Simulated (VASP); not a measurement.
Set up this calculation in VASP 6.6.1, as the native input.

- Task: single point
- Functional: PBE
- Dispersion: D3(BJ)
- Potentials or basis: VASP PAW PBE potentials, release 64 (Al, P)
- Cutoff: 400 eV
- k mesh: 9 × 9 × 1
- Occupations: gaussian, width 0.05 eV
- Spin: no spin polarisation
- Dipole correction: yes
- Further INCAR settings: ALGO = Normal; EDIFF = 1e-06; NBANDS = 16; NELMDL = -8

The structure of AlP lies in POSCAR:

```
AlP
1.0
    3.9263056458      0.0000000000      0.0000000000
   -1.9631528229      3.4002804323      0.0000000000
    0.0000000000      0.0000000000     17.5175017991
Al P
2 2
Direct
    0.3333333333      0.6666666667      0.2573854966
    0.3333333333      0.8333333333      0.4919366870
    0.6666666667      0.3333333333      0.2568859448
    0.0000000000      1.1666666667      0.4914371352
```

This cell differs from its parent crystal: layers slid over each other.

One way to write it, as run:

INCAR

```
SYSTEM = AlP
PREC = Accurate
ENCUT = 400
EDIFF = 1E-6
ISMEAR = 0
SIGMA = 0.05
LREAL = .False.
LASPH = .True.
NELM = 120
ALGO = Normal
ISIF = 2
LWAVE = .False.
LCHARG = .False.
LDIPOL = .True.
IDIPOL = 3
DIPOL = 0.5 0.5 0.374
GGA = PE
IVDW = 12
NBANDS = 16
GGA_COMPAT = .False.
NELMDL = -8
```

KPOINTS

```
regular mesh
0
Gamma
  9 9 1
  0 0 0
```

Potentials or basis: VASP PAW PBE potentials, release 64 (Al, P).

Command:

```console
$ cat potpaw_PBE.64/Al/POTCAR potpaw_PBE.64/P/POTCAR > POTCAR
$ mpirun -np 1 vasp_std > vasp.out
```

It gave:

The largest force is 0.078 eV/Å, the band gap on the k mesh is 1.92 eV (least direct gap 1.96 eV) and the dispersion energy per atom is -0.168 eV.

Caveat: the cell differs from its parent crystal (layers slid over each other).

Wall time 3 min on 1 thread of Intel Xeon 8481C (shared host), peak memory 0.33 GiB.
